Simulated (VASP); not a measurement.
# W3C2 (R-3c) in VASP: relaxation of cell and atoms with PBE

Aim: the relaxation of cell and atoms of W3C2 with PBE.

Program: VASP 6.6.1. These are calculated values, not measurements. Logs are shortened: lines on timing, memory, paths and dates and some standing lists are left out, and cuts for length are marked.

## 1. The cell of the first run

It takes space group R-3c (No. 167, trigonal). Conventional cell: a = 5.465 Å, b = 5.465 Å, c = 14.921 Å, α = 90.00°, β = 90.00°, γ = 120.00°. Within 3.3 Å of W (site symmetry 2) lie 4 C at 2.13 to 2.26 Å and 12 W at 2.90 to 3.29 Å. Within 2.8 Å of C (site symmetry 3) lie 6 W at 2.13 to 2.26 Å.

## 2. Relaxation of cell and atoms, PBE

Contents of INCAR:

```
PREC = Accurate
ENCUT = 600
EDIFF = 1E-6
ISMEAR = 0
SIGMA = 0.1
LREAL = F
LASPH = T
NELM = 100
ALGO = Normal
ISIF = 3
LWAVE = F
LCHARG = F
GGA = PE
IBRION = 2
NSW = 90
EDIFFG = -0.04
```

Contents of KPOINTS:

```
regular mesh
0
Gamma
  6 6 6
```

Contents of POSCAR:

```
W3C2
1.0
    2.7325433599      1.5776346444      4.9736392628
   -2.7325433599      1.5776346444      4.9736392628
    0.0000000000     -3.1552692889      4.9736392628
W C
6 4
Direct
    0.0562500000      0.4437500000      0.7500000000
    0.7500000000      0.0562500000      0.4437500000
    0.4437500000      0.7500000000      0.0562500000
    0.9437500000      0.5562500000      0.2500000000
    0.2500000000      0.9437500000      0.5562500000
    0.5562500000      0.2500000000      0.9437500000
    0.8521800000      0.8521800000      0.8521800000
    0.6478200000      0.6478200000      0.6478200000
    0.1478200000      0.1478200000      0.1478200000
    0.3521800000      0.3521800000      0.3521800000
```

Potentials or basis: VASP PAW PBE potentials, release 64 (W_sv, C).

The run is started by

```bash
> cat potpaw_PBE.64/W_sv/POTCAR potpaw_PBE.64/C/POTCAR > POTCAR
> mpirun -np 1 vasp_std > vasp.out
```

OUTCAR:

```text
PREC = Accurate
   ENCUT = 600
   EDIFF = 1E-6
   ISMEAR = 0
   LREAL = F
   LASPH = T
   NELM = 100
   ISIF = 3
   GGA = PE
   IBRION = 2
   NSW = 90
   EDIFFG = -0.04

 ion  position               nearest neighbor table
   1  0.056  0.444  0.750-   9 2.13  10 2.13   7 2.26   8 2.26   2 2.90   3 2.90   4 3.01   4 3.01
                             5 3.13   6 3.13   5 3.13   6 3.13   3 3.29   2 3.29   3 3.29   2 3.29
   2  0.750  0.056  0.444-  10 2.13   9 2.13   8 2.26   7 2.26   1 2.90   3 2.90   5 3.01   5 3.01
                             4 3.13   4 3.13   6 3.13   6 3.13   1 3.29   3 3.29   3 3.29   1 3.29
   3  0.444  0.750  0.056-   9 2.13  10 2.13   7 2.26   8 2.26   1 2.90   2 2.90   6 3.01   6 3.01
                             4 3.13   4 3.13   5 3.13   5 3.13   1 3.29   2 3.29   2 3.29   1 3.29
   4  0.944  0.556  0.250-   7 2.13   8 2.13   9 2.26  10 2.26   6 2.90   5 2.90   1 3.01   1 3.01
                             2 3.13   3 3.13   3 3.13   2 3.13   6 3.29   5 3.29   6 3.29   5 3.29
   5  0.250  0.944  0.556-   8 2.13   7 2.13  10 2.26   9 2.26   4 2.90   6 2.90   2 3.01   2 3.01
                             1 3.13   1 3.13   3 3.13   3 3.13   4 3.29   6 3.29   6 3.29   4 3.29
   6  0.556  0.250  0.944-   7 2.13   8 2.13   9 2.26  10 2.26   4 2.90   5 2.90   3 3.01   3 3.01
                             1 3.13   1 3.13   2 3.13   2 3.13   4 3.29   5 3.29   5 3.29   4 3.29
   7  0.852  0.852  0.852-   6 2.13   5 2.13   4 2.13   1 2.26   3 2.26   2 2.26
   8  0.648  0.648  0.648-   5 2.13   6 2.13   4 2.13   1 2.26   2 2.26   3 2.26
   9  0.148  0.148  0.148-   3 2.13   2 2.13   1 2.13   4 2.26   6 2.26   5 2.26
  10  0.352  0.352  0.352-   2 2.13   3 2.13   1 2.13   4 2.26   5 2.26   6 2.26

  LATTYP: Found a trigonal (rhomboedric) cell.
 ALAT       =     5.8900604243
 COS(alpha) =     0.5695481095

  Lattice vectors:

 A1 = (   2.7325433599,   1.5776346444,   4.9736392628)
 A2 = (  -2.7325433599,   1.5776346444,   4.9736392628)
 A3 = (   0.0000000000,  -3.1552692889,   4.9736392628)

Analysis of symmetry for initial positions (statically):
=====================================================================
 Subroutine PRICEL returns:
 Original cell was already a primitive cell.

 Routine SETGRP: Setting up the symmetry group for a
 trigonal (rhombohedral) supercell.

 Subroutine GETGRP returns: Found 12 space group operations
 (whereof  6 operations were pure point group operations)
 out of a pool of 12 trial point group operations.

The static configuration has the point symmetry S_6 .
 The point group associated with its full space group is D_3d.

Analysis of symmetry for dynamics (positions and initial velocities):
=====================================================================
 Subroutine PRICEL returns:
 Original cell was already a primitive cell.

[... 153 lines left out ...]
   LEPSILON=     F    determine dielectric tensor
   LRPA    =     F    only Hartree local field effects (RPA)
 conjugate gradient relaxation of ions
 non-spin polarized calculation
 Gauss-broadening in eV      SIGMA  =   0.10
  energy-cutoff  :      600.00
  volume of cell :      128.65
 maximum number of plane-waves:      4332
   NGX = 23   NGY = 23   NGZ = 23

--------------------------------------- Ionic step        1  -------------------------------------------

 number of electron     100.0000000 magnetization

 number of electron      99.9999997 magnetization

 Free energy of the ion-electron system (eV)
  ---------------------------------------------------
  ext. energy  EPLUGINS =         0.00000000
  ---------------------------------------------------
  free energy    TOTEN  =      -112.37810369 eV

  energy without entropy =     -112.34066582  energy(sigma->0) =     -112.35938475

------------------------ aborting loop because EDIFF is reached ----------------------------------------

  FORCE on cell =-STRESS in cart. coord.  units (eV):
  Direction    XX          YY          ZZ          XY          YZ          ZX
  --------------------------------------------------------------------------------------
  -------------------------------------------------------------------------------------
  Total      -14.7484315    -14.7484315    -13.8209458     -0.0000000      0.0000000     -0.0000000
  in kB     -183.6781040   -183.6781040   -172.1271252     -0.0000000      0.0000000     -0.0000000
  external PRESSURE =    -179.8277777 kB  Pullay stress =       0.0000000 kB
[... 113 lines left out ...]
  FREE ENERGIE OF THE ION-ELECTRON SYSTEM (eV)
  ---------------------------------------------------
  free  energy   TOTEN  =      -112.9424100543 eV

  energy  without entropy=     -112.9088109351  energy(sigma->0) =     -112.92561049

[... ionic steps 4 to 10 ...]

--------------------------------------- Ionic step       11  -------------------------------------------

 number of electron     100.0000003 magnetization

------------------------ aborting loop because EDIFF is reached ----------------------------------------
[... 83 lines left out ...]
--------------------------------------- Ionic step       13  -------------------------------------------

 number of electron     100.0000004 magnetization

 Free energy of the ion-electron system (eV)
  ---------------------------------------------------
  ext. energy  EPLUGINS =         0.00000000
  ---------------------------------------------------
  free energy    TOTEN  =      -113.77121373 eV

  energy without entropy =     -113.74064939  energy(sigma->0) =     -113.75593156

 E-fermi :  11.4615     XC(G=0): -13.5153

 val. band max:       11.4297926140   @ k =  -0.1667   0.5000   0.1667
 cond. band min:      11.4728205722   @ k =   0.5000   0.3333   0.0000
 fundamental gap:      0.0430279582
 Fermi energy:        11.4614896730

 k-point     1 :       0.0000    0.0000    0.0000
  band No.  band energies     occupation
      1     -63.2325      2.00000
      2     -63.1945      2.00000
      3     -63.1676      2.00000
      4     -63.1676      2.00000
      5     -63.1650      2.00000
      6     -63.1650      2.00000
[... 1501 lines left out ...]
     59      14.3262      0.00000
     60      14.4788      0.00000

 [... further k-points ...]

------------------------ aborting loop because EDIFF is reached ----------------------------------------

  FORCE on cell =-STRESS in cart. coord.  units (eV):
  Direction    XX          YY          ZZ          XY          YZ          ZX
  --------------------------------------------------------------------------------------
  -------------------------------------------------------------------------------------
  Total        0.1446511      0.1446511     -0.1795588      0.0000000      0.0000000      0.0000000
  in kB        1.9523598      1.9523598     -2.4235105      0.0000000      0.0000000      0.0000000
  external PRESSURE =       0.4937363 kB  Pullay stress =       0.0000000 kB
[... 25 lines left out ...]
  FREE ENERGIE OF THE ION-ELECTRON SYSTEM (eV)
  ---------------------------------------------------
  free  energy   TOTEN  =      -113.7712137256 eV

  energy  without entropy=     -113.7406493872  energy(sigma->0) =     -113.75593156

 reached required accuracy - stopping structural energy minimisation
```

CONTCAR:

```text
W3C2
   1.00000000000000
     2.5823943474483460    1.4909460716396212    5.1385039710805049
    -2.5823943474483460    1.4909460716396212    5.1385039710805049
     0.0000000000000000   -2.9818921433767991    5.1385039710814064
  W               C
     6     4
Direct
     0.0767517713700534    0.4232482286299464    0.7500000000000000
     0.7499999999999987    0.0767517713700521    0.4232482286299510
     0.4232482286299479    0.7500000000000013    0.0767517713700491
     0.9232482286299467    0.5767517713700533    0.2500000000000000
     0.2500000000000013    0.9232482286299479    0.5767517713700492
     0.5767517713700521    0.2499999999999986    0.9232482286299508
     0.8386221453072217    0.8386221453072217    0.8386221453072256
     0.6613778546927783    0.6613778546927783    0.6613778546927744
     0.1613778546927781    0.1613778546927781    0.1613778546927743
     0.3386221453072218    0.3386221453072218    0.3386221453072257

  0.00000000E+00  0.00000000E+00  0.00000000E+00
  0.00000000E+00  0.00000000E+00  0.00000000E+00
  0.00000000E+00  0.00000000E+00  0.00000000E+00
  0.00000000E+00  0.00000000E+00  0.00000000E+00
  0.00000000E+00  0.00000000E+00  0.00000000E+00
  0.00000000E+00  0.00000000E+00  0.00000000E+00
  0.00000000E+00  0.00000000E+00  0.00000000E+00
  0.00000000E+00  0.00000000E+00  0.00000000E+00
  0.00000000E+00  0.00000000E+00  0.00000000E+00
  0.00000000E+00  0.00000000E+00  0.00000000E+00
```

Wall time 66 min (1 thread of Intel Xeon 6975P-C (Granite Rapids), shared host); peak memory 0.48 GiB.

What came out:

| Property | Result |
| --- | --- |
| Free energy | -113.7712 eV |
| Relaxed volume | 11.87 Å³/atom |
| Relaxed cell | a = 5.941 Å, b = 5.941 Å, c = 5.941 Å, α = 51.53°, β = 51.53°, γ = 51.53° |
| Space group after relaxing (to 0.1 Å) | R-3c (No. 167) |
| Energy gained by relaxing | 139.3 meV/atom |
| Ionic steps | 13 |
| Pressure after relaxing | 0.0 GPa |
| Largest force after relaxing | 0.032 eV/Å |
| Band gap on the k mesh | zero (bands 50 and 51 overlap by 0.74 eV) |

Forces on the atoms (eV/Å):
```
W   -0.032  0.000  0.000
W    0.016 -0.028  0.000
W    0.016  0.028  0.000
W    0.032  0.000  0.000
W   -0.016  0.028  0.000
W   -0.016 -0.028  0.000
C    0.000  0.000  0.018
C    0.000  0.000 -0.018
C    0.000  0.000 -0.018
C    0.000  0.000  0.018
```

Step by step:
```tsv
step	energy change (eV)	largest force (eV/Å)	pressure (GPa)	volume (Å³)
1	0.0000	1.1718	-17.98	128.65
2	2.3758	1.7041	69.99	103.59
3	-0.5643	1.2749	1.30	120.35
4	-0.5663	1.2782	2.46	119.93
5	-0.9759	0.8278	2.06	119.26
6	-1.2221	0.0800	2.01	118.24
7	-1.2965	0.3036	-6.05	120.87
8	-1.2999	0.2454	-4.65	120.38
9	-1.3689	0.2566	-1.65	119.26
10	-1.3848	0.2429	0.69	118.43
11	-1.3918	0.1086	0.19	118.63
12	-1.3925	0.0471	-0.01	118.72
13	-1.3931	0.0319	0.05	118.71
```

Final structure:
```xyz
10
Lattice="2.5824 1.4909 5.1385 -2.5824 1.4909 5.1385 0.0000 -2.9819 5.1385" Properties=species:S:1:pos:R:3 pbc="T T T"
W    -0.8948   -1.4909    6.4231
W     1.7386   -0.0294    6.4231
W    -0.8438    1.5204    6.4231
W     0.8948    1.4909    8.9924
W    -1.7386    0.0294    8.9924
W     0.8438   -1.5204    8.9924
C     0.0000    0.0000   12.9278
C     0.0000    0.0000   10.1955
C     0.0000    0.0000    2.4877
C     0.0000    0.0000    5.2200
```

Caveat: spin-orbit coupling is left out, which moves the levels of the heavy elements.

The gap in the log of VASP goes by the Fermi energy; the results here count the filled bands.